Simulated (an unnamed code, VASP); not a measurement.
## Two plane-wave programs on Al

The input INCAR:

```
ALGO = Normal
EDIFF = 1E-6
ENCUT = 500
GGA = PE
GGA_COMPAT = F
ISIF = 2
ISMEAR = -1
LASPH = T
LCHARG = F
LREAL = F
LWAVE = F
NBANDS = 8
NELM = 120
PREC = Accurate
SIGMA = 0.08
```

File KPOINTS:

```
k-points
0
Gamma
  22 22 22
```

Contents of POSCAR:

```
Al
1.0
    0.0000000000      1.5151246144      1.5151246144
    1.5151246144      0.0000000000      1.5151246144
    1.5151246144      1.5151246144      0.0000000000
Al
1
Direct
    0.0000000000      0.0000000000      0.0000000000
```

Input for the unnamed code:

```yaml
crystal:
  lattice:
    - [0.0, 1.5151246144, 1.5151246144]
    - [1.5151246144, 0.0, 1.5151246144]
    - [1.5151246144, 1.5151246144, 0.0]
  atoms:
    - { symbol: Al, position: [0.0, 0.0, 0.0] }
kpoints:
  mp_grid: { grid: [22, 22, 22] }
scf:
  occupations: { method: fermi_dirac, width: 0.08 }
hamiltonian:
  xc: pbe
  pseudopotentials: { kind: paw }
output:
  forces: true
  stress: true
  eigenvalues: true
```

Change from the starting cell: volume scaled by 0.422, to set the pressure.

Alike in both runs: task single point; functional PBE; k mesh 22 × 22 × 22; occupations fermi-dirac, width 0.08 eV; no spin polarisation.

|  | VASP | unnamed code |
| --- | --- | --- |
| version | VASP 6.6.1 | unnamed code |
| potentials or method | VASP PAW PBE potentials, release 64 (Al) | PAW with the unnamed code's default frozen-core files, scalar-relativistic |
| plane-wave cutoff (eV) | 500 | 420 |
| valence electrons in the cell | 3 | 3 |

|  | VASP | unnamed code | unnamed code less VASP |
| --- | --- | --- | --- |
| pressure (GPa) | 403.5 | 399.2 | -4.30 |

Both programs put the cell under a high pressure, so it lies far from rest at this level.

Noted on VASP's run: the cell as given lies far from equilibrium.

Time and hardware:

- unnamed code: 1.1 s of wall time on 1 thread of an Intel Xeon Platinum 8488C (Sapphire Rapids), started by `dft run input.yaml --threads 1 --pin off --max-ram 3584MiB --backend cpu --events-out ev --progress --plain --runs-dir out`.

Each time is that of a single run on a host shared with other jobs, which can slow it. A run may also have computed things that aren't shown. The unnamed code was a development build.
